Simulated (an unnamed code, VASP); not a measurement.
# One calculation of Au, two programs

```
Au
1.0
     2.86567    0.00000    0.00000
    -1.43283    2.48174    0.00000
     0.00000    0.00000    4.78893
Au
2
Direct
  0.33333 0.66667 0.75000
  0.66667 0.33333 0.25000
```

Alike in both runs: functional PBEsol; k mesh 18 × 18 × 10; occupations gaussian, width 0.1 eV; no spin polarisation.

The unnamed code relaxed the structure, and its values are those at the end. VASP's run is a single point on that final structure, the one shown.

|  | VASP | unnamed code |
| --- | --- | --- |
| version | VASP 6.6.1 | unnamed code |
| potentials or method | VASP PAW PBE potentials, release 64 (Au) | scalar-relativistic, plane waves, PAW |
| plane-wave cutoff (eV) | 520 | 420 |
| valence electrons in the cell | 22 | 38 |

The unnamed code gave:

```
gap on the k mesh at the Fermi level (eV) : none
pressure (GPa)                            : 0.0
```

Q: Estimate VASP's values.

A: gap on the k mesh at the Fermi level (eV): none; pressure (GPa): -0.3.

VASP's potentials were made for PBE, not for PBEsol. A gap of «none» marks a metal or a gap that the smearing closes. With one functional, cell and mesh, what is left measures potentials, basis and numerics. VASP's potentials hold 22 valence electrons a cell and the unnamed code's 38, so a difference there can come from the potentials and not from the codes.

Neither program's run includes spin-orbit coupling.

Cost of the runs:

- unnamed code: 58 s of wall time on 1 thread of an Arm Neoverse V1, started by `dft run input.yaml --threads 1 --pin off --max-ram 2560MiB --backend cpu --events-out ev --progress --plain --runs-dir out`.

Each time is that of a single run on a shared host, so it is rough. The unnamed code's time covers its whole relaxation, of 7 steps. The unnamed code was a development build.
